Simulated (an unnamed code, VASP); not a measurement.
## Te2Mo in VASP and in the unnamed code

The input INCAR:

```
ALGO = Normal
DIPOL = 0.5 0.5 0.372
EDIFF = 1E-6
ENCUT = 400
GGA = PS
GGA_COMPAT = F
IDIPOL = 3
ISIF = 2
ISMEAR = 0
IVDW = 12
LASPH = T
LCHARG = T
LDIPOL = T
LELF = T
LREAL = F
LVACPOTAV = T
LVHAR = T
LWAVE = F
NBANDS = 20
NELM = 120
NELMDL = -8
PREC = Accurate
SIGMA = 0.04
```

File KPOINTS:

```
k-points
0
Gamma
  12 12 1
```

POSCAR

```
Te2Mo
1.0
    3.5068484569      0.0000000000      0.0000000000
   -1.7534242285      3.0370198509      0.0000000000
    0.0000000000      0.0000000000     24.7000000000
Te Mo
2 1
Direct
    0.6666666667      0.3333333333      0.2992597668
    0.6666666667      0.3333333333      0.4441715081
    0.3333333333      0.6666666667      0.3717652724
```

Input for the unnamed code:

```yaml
crystal:
  lattice:
    - [3.5068484569, 0.0, 0.0]
    - [-1.7534242285, 3.0370198509, 0.0]
    - [0.0, 0.0, 24.7]
  atoms:
    - { symbol: Te, position: [0.6666666667, 0.3333333333, 0.2992597668] }
    - { symbol: Mo, position: [0.3333333333, 0.6666666667, 0.3717652724] }
    - { symbol: Te, position: [0.6666666667, 0.3333333333, 0.4441715081] }
basis:
  ecutwfc: 420
kpoints:
  mp_grid: { grid: [12, 12, 1] }
hamiltonian:
  xc: pbesol
  dispersion: d3bj
  pseudopotentials: { kind: paw, paw: { folder: soft_1 } }
scf:
  occupations: { method: gaussian, width: 0.04 }
  n_extra_bands: 7
  max_iter: 160
output:
  forces: true
  eigenvalues: true
  write_density: true
  write_potential: true
  elf: true
  volumetric_format: npy
efield:
  axis: 3
  dipole_correction: true
```

Alike in both runs: task single point; functional PBEsol; dispersion D3(BJ); k mesh 12 × 12 × 1; occupations gaussian, width 0.04 eV; no spin polarisation.

|  | VASP | unnamed code |
| --- | --- | --- |
| version | VASP 6.6.1 | unnamed code |
| potentials or method | VASP PAW PBE potentials, release 64 (Te, Mo_sv) | scalar-relativistic, plane waves, PAW |
| plane-wave cutoff (eV) | 400 | 420 |
| valence electrons in the cell | 26 | 46 |

The unnamed code gave:

| Item | Value |
| --- | --- |
| gap on the k mesh at the Fermi level (eV) | 1.15 |
| least direct gap on the mesh (eV) | 1.15 |
| rms of the force components (eV/Å) | 0.016 |

Problem. Estimate VASP's values.

Solution. gap on the k mesh at the Fermi level (eV): 1.15; least direct gap on the mesh (eV): 1.15; rms of the force components (eV/Å): 0.029.

VASP's potentials were made for PBE, not for PBEsol, and the unnamed code warns of the same on its side. VASP's potentials hold 26 valence electrons a cell and the unnamed code's 46, so a difference there can come from the potentials and not from the codes. The unnamed code's warnings: xc potential rough in thin density.

Spin-orbit coupling is off throughout.

Run times:

|  | VASP | unnamed code |
| --- | --- | --- |
| wall time | not given | 9 s |
| run on | 1 core | 2 threads |
| processor | Intel Xeon 8481C | Arm Neoverse V1 |
| launch command | `mpirun -np 1 vasp_std > vasp.out` | `dft run input.yaml --threads 2 --pin off --max-ram 5120MiB --backend cpu --events-out ev --progress --plain --runs-dir out` |

Each time is that of a single run on a host shared with other jobs, which can slow it. A time includes anything else that the run computed. The unnamed code was a development build. These times show the scale of the cost.
